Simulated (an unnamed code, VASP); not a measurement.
## NbCd3 in VASP and in the unnamed code

```
CELL_PARAMETERS angstrom
4.29767 0.00000 0.00000
0.00000 4.29767 0.00000
0.00000 0.00000 4.29767
ATOMIC_POSITIONS crystal
Nb 0.00000 0.00000 0.00000
Cd 0.00000 0.50000 0.50000
Cd 0.50000 0.00000 0.50000
Cd 0.50000 0.50000 0.00000
```

Change from the starting cell: volume scaled by 1.06.

Alike in both runs: task single point; functional LDA; k mesh 9 × 9 × 9; occupations fermi-dirac, width 0.08 eV; no spin polarisation.

```csv
,VASP,unnamed code
version,VASP 6.6.1,unnamed code
potentials or method,"VASP PAW LDA potentials, release 64 (Nb_sv, Cd), cutoff 520 eV","all-electron LAPW, scalar-relativistic"
```

|  | VASP | unnamed code | unnamed code less VASP |
| --- | --- | --- | --- |
| pressure (GPa) | -7.4 | -8.1 | -0.61 |

LDA's correlation is that of Perdew and Zunger in VASP and of Perdew and Wang (1992) in the unnamed code. The unnamed code ran all-electron here, and VASP with PAW potentials.

Cost of the runs:

- unnamed code: 69 s of wall time on 1 thread of an Arm Neoverse V1, started by `dft run input.yaml --threads 1 --pin off --max-ram 4096MiB --backend cpu --events-out ev --progress --plain --runs-dir out`.

Each time is that of a single run on a host shared with other jobs, which can slow it. A time includes anything else that the run computed. The unnamed code was a development build.
